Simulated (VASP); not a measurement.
# Ag (Fm-3m) in VASP: notebook, part 2 of 2

VASP 6.6.1.

## 6. Relaxation of cell and atoms, PBEsol, target pressure 44 GPa, at which the enthalpy is minimised

INCAR

```
SYSTEM = Ag
ALGO = Normal
EDIFF = 1E-7
EDIFFG = -0.005
ENCUT = 500
GGA = PS
GGA_COMPAT = .False.
IBRION = 2
ISIF = 3
ISMEAR = -1
LASPH = .True.
LCHARG = .False.
LREAL = .False.
LWAVE = .False.
NELM = 120
NELMIN = 4
NSW = 60
PREC = Accurate
PSTRESS = 440.0
SIGMA = 0.1
```

KPOINTS

```
k-points
0
Gamma
  17 17 17
  0 0 0
```

POSCAR

```
Ag
1.0
    0.0000000000      1.8924173160      1.8924173160
    1.8924173160      0.0000000000      1.8924173160
    1.8924173160      1.8924173160      0.0000000000
Ag
1
Direct
    0.0000000000      0.0000000000      0.0000000000
```

Potentials or basis: VASP PAW PBE potentials, release 64 (Ag).

Command:

```console
> cat potpaw_PBE.64/Ag/POTCAR > POTCAR
> mpirun -np 1 vasp_std > vasp.out
```

Wall time 28 s (1 thread of Intel Xeon 8259CL, shared host); peak memory 0.14 GiB.

Results (log left out):

- Free energy: -2.9702 eV
- Relaxed volume: 13.52 Å³/atom
- Relaxed cell: a = 2.674 Å, b = 2.674 Å, c = 2.674 Å, α = 60.00°, β = 60.00°, γ = 60.00°
- Space group after relaxing (to 0.1 Å): Fm-3m (No. 225)
- Energy change on relaxing (the run minimises the enthalpy): +10.1 meV/atom
- Ionic steps: 3
- Pressure after relaxing: 44.0 GPa
- Band gap on the k mesh: zero (an odd number of electrons rules out a gap without spin polarisation)

Step by step:
| step | energy change (eV) | largest force (eV/Å) | pressure (GPa) | volume (Å³) |
| --- | --- | --- | --- | --- |
| 1 | 0.0000 | 0.0000 | 43.09 | 13.55 |
| 2 | 0.0420 | 0.0000 | 46.87 | 13.40 |
| 3 | 0.0101 | 0.0000 | 44.01 | 13.52 |

Final structure:
```
Ag
1.0
     0.00000    1.89069    1.89069
     1.89069    0.00000    1.89069
     1.89069    1.89069    0.00000
Ag
1
Direct
  0.00000 0.00000 0.00000
```

Levels at points of the mesh, in eV from the Fermi level:
```csv
k point,band 4,band 5,band 6,band 7,band 8,band 9
"(0.00, 0.00, 0.00)",-5.97,-4.40,-4.40,16.08,21.05,21.05
```

Caveat: the cell is relaxed towards a set pressure, so the run minimises the enthalpy, not the energy; the PAW data sets were made with another functional, which shifts forces and pressure a little.

## 7. Relaxation of cell and atoms, PBEsol, target pressure 44 GPa, at which the enthalpy is minimised

INCAR

```
  PREC = Accurate
  ENCUT = 500
  EDIFF = 1E-7
  ISMEAR = -1
  SIGMA = 0.1
  LREAL = False
  LASPH = True
  NELM = 120
  ALGO = Normal
  ISIF = 3
  LWAVE = False
  LCHARG = False
  GGA = PS
  IBRION = 2
  NSW = 32
  EDIFFG = -0.005
  PSTRESS = 440.0
  GGA_COMPAT = False
  NELMIN = 4
```

KPOINTS

```
Automatic mesh
0
Gamma
  17 17 17
```

POSCAR

```
Ag
1.0
    0.0000000000      1.8918381286      1.8918381286
    1.8918381286      0.0000000000      1.8918381286
    1.8918381286      1.8918381286      0.0000000000
Ag
1
Direct
    0.0000000000      0.0000000000      0.0000000000
```

Potentials or basis: VASP PAW PBE potentials, release 64 (Ag).

Command:

```console
> cat potpaw_PBE.64/Ag/POTCAR > POTCAR
> mpirun -np 1 vasp_std > vasp.out
```

OUTCAR:

```text
PREC = Accurate
   ENCUT = 500
   EDIFF = 1E-7
   ISMEAR = -1
   LREAL = False
   LASPH = True
   NELM = 120
   ISIF = 3
   GGA = PS
   IBRION = 2
   NSW = 32
   EDIFFG = -0.005
   PSTRESS = 440.0
   NELMIN = 4

 ion  position               nearest neighbor table
   1  0.000  0.000  0.000-

  LATTYP: Found a face centered cubic cell.
 ALAT       =     3.7836762572

  Lattice vectors:

 A1 = (   0.0000000000,   1.8918381286,   1.8918381286)
 A2 = (   1.8918381286,   0.0000000000,   1.8918381286)
 A3 = (   1.8918381286,   1.8918381286,   0.0000000000)

Analysis of symmetry for initial positions (statically):
=====================================================================
[... 255 lines left out ...]

 val. band max:       11.9660102097   @ k =   0.4706   0.1765   0.0000
 cond. band min:      12.1334350454   @ k =   0.4706   0.4118   0.0588
 fundamental gap:      0.1674248357
 Fermi energy:        12.0994141771

 k-point     1 :       0.0000    0.0000    0.0000
  band No.  band energies     occupation
      1       2.1978      2.00000
      2       6.1265      2.00000
      3       6.1265      2.00000
      4       6.1265      2.00000
      5       7.6960      2.00000
      6       7.6960      2.00000
      7      28.1814      0.00000
      8      33.1533      0.00000
      9      33.1533      0.00000
[... 265 lines left out ...]
 k-point    24 :      -0.1176    0.0588    0.0000
  band No.  band energies     occupation
      1       2.9854      2.00000
      2       5.8822      2.00000
      3       6.3601      2.00000
      4       6.3968      2.00000
      5       7.4802      2.00000
      6       7.7720      2.00000
      7      28.5444      0.00000
      8      29.7891      0.00000
      9      32.8603      0.00000

 [... further k-points ...]

------------------------ aborting loop because EDIFF is reached ----------------------------------------

  FORCE on cell =-STRESS in cart. coord.  units (eV):
  Direction    XX          YY          ZZ          XY          YZ          ZX
  --------------------------------------------------------------------------------------
  -------------------------------------------------------------------------------------
  Total        3.7136657      3.7136657      3.7136657     -0.0000000      0.0000000      0.0000000
  in kB      440.1464445    440.1464445    440.1464445     -0.0000000      0.0000000      0.0000000
  external PRESSURE =       0.1464445 kB  Pullay stress =     440.0000000 kB
[... 20 lines left out ...]
  energy  without entropy=       -2.9632895318  energy(sigma->0) =       -2.96684786

  enthalpy is  TOTEN    =         0.7420238897 eV   P V=        3.7124300690

 reached required accuracy - stopping structural energy minimisation
```

OSZICAR:

```text
N       E                     dE             d eps       ncg     rms          rms(c)
DAV:   1     0.435430731372E+02    0.43543E+02   -0.58202E+03  3034   0.111E+03
DAV:   2    -0.302737319623E+01   -0.46570E+02   -0.44738E+02  3095   0.214E+02
[... 17 lines left out ...]
   2 F= 0.74245713E+00 E0= 0.74596214E+00  d E =0.386416E-03
       N       E                     dE             d eps       ncg     rms          rms(c)
DAV:   1    -0.297454709565E+01   -0.25228E-01   -0.81537E-02  3012   0.365E+00    0.411E-01
DAV:   2    -0.297061426216E+01    0.39328E-02   -0.14579E-02  2990   0.138E+00    0.157E-01
DAV:   3    -0.297043813751E+01    0.17612E-03   -0.52041E-04  3106   0.242E-01    0.923E-02
DAV:   4    -0.297040608901E+01    0.32048E-04   -0.42889E-05  3115   0.651E-02    0.336E-03
DAV:   5    -0.297040617930E+01   -0.90287E-07   -0.50474E-07  3118   0.756E-03
   3 F= 0.74202389E+00 E0= 0.74558221E+00  d E =-.468222E-04
```

Run time: 26 s. Hardware: 1 thread of Intel Xeon 8259CL, shared host; peak memory 0.14 GiB.

What came out:

* Free energy: -2.9704 eV
* Relaxed volume: 13.52 Å³/atom
* Relaxed cell: a = 2.674 Å, b = 2.674 Å, c = 2.674 Å, α = 60.00°, β = 60.00°, γ = 60.00°
* Space group after relaxing (to 0.1 Å): Fm-3m (No. 225)
* Energy change on relaxing (the run minimises the enthalpy): +6.5 meV/atom
* Ionic steps: 3
* Pressure after relaxing: 44.0 GPa
* Band gap on the k mesh: zero (an odd number of electrons rules out a gap without spin polarisation)

The path:
```csv
step,energy change (eV),largest force (eV/Å),pressure (GPa),volume (Å³)
1,0.0000,0.0000,43.40,13.54
2,0.0276,0.0000,45.82,13.44
3,0.0065,0.0000,44.01,13.52
```

Final structure:
```
Ag
1.0
     0.00000    1.89073    1.89073
     1.89073    0.00000    1.89073
     1.89073    1.89073    0.00000
Ag
1
Direct
  0.00000 0.00000 0.00000
```

Caveat: the cell is relaxed towards a set pressure, so the run minimises the enthalpy, not the energy; the PAW data sets were made with another functional, which shifts forces and pressure a little.

## 8. Summary

```csv
task,cell,gap on the mesh (eV),pressure (GPa)
single point,"a = 2.676 Å, angles 60.0°, 1 atom",none,43.1
single point,"a = 2.675 Å, angles 60.0°, 1 atom",none,43.4
single point,"a = 2.866 Å, angles 60.0°, 1 atom",none,-0.2
relaxation of cell and atoms,"relaxed to 44 GPa from a = 2.676 Å, angles 60.0°, 1 atom",none,44.0
relaxation of cell and atoms,"relaxed to 44 GPa from a = 2.675 Å, angles 60.0°, 1 atom",none,44.0
```

Alike in all rows: level PBEsol; potentials or basis VASP PAW PBE potentials, release 64 (Ag); no spin polarisation; k mesh 17 × 17 × 17; cutoff (eV) 500; smearing fermi-dirac 0.1 eV.

Caveats: the PAW data sets were made with another functional, which shifts forces and pressure a little; the cell stands under pressure (at least some runs); the cell is relaxed towards a set pressure, so the run minimises the enthalpy, not the energy (at least some runs).

Absolute energies hang on the potentials; compare differences alone.

The gap in the log of VASP goes by the Fermi energy; the results here count the filled bands.